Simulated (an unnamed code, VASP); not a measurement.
Al2Cu: VASP beside the unnamed code

```xyz
3
Lattice="-2.0274 2.0274 3.0820 2.0274 -2.0274 3.0820 2.0274 2.0274 -3.0820" Properties=species:S:1:pos:R:3 pbc="T T T"
Al    0.0000    2.0274    1.5410
Al    2.0274    0.0000    1.5410
Cu    0.0000    0.0000    3.0820
```

Change from the starting cell: strain +0.0750 x Voigt [0, 0, 1, 0, 0, 0], atoms carried along.

Alike in both runs: task single point; functional r2SCAN; k mesh 16 × 16 × 16; occupations gaussian, width 0.15 eV; no spin polarisation.

```csv
,VASP,unnamed code
version,VASP 6.6.1,unnamed code
potentials or method,"VASP PAW PBE potentials, release 64 (Al, Cu)","scalar-relativistic, plane waves, PAW"
plane-wave cutoff (eV),520,500
valence electrons in the cell,17,25
```

The unnamed code gave:

```
gap on the k mesh at the Fermi level (eV)                     : none
pressure (GPa)                                                : -6.4
traceless stress, the component that is largest in VASP (GPa) : -3.97
```

Which values does VASP return?

gap on the k mesh at the Fermi level (eV): none; pressure (GPa): -6.4; traceless stress, the component that is largest in VASP (GPa): -3.93.

VASP's potentials were made for PBE, not for r2SCAN. A gap of «none» marks a metal or a gap that the smearing closes. With one functional, cell and mesh, what is left measures potentials, basis and numerics. VASP's potentials hold 17 valence electrons a cell and the unnamed code's 25, so a difference there can come from the potentials and not from the codes.

Cost of the runs:

- unnamed code: 30 s of wall time on 1 thread of an Intel Xeon at 2.7 GHz, started by `dft run input.yaml --threads 1 --pin off --max-ram 2560MiB --backend cpu --events-out ev --progress --plain --runs-dir out`.

Each run was timed once on a host shared with other jobs, which can slow it. A time includes anything else that the run computed. The unnamed code was a development build. These times show the scale of the cost.
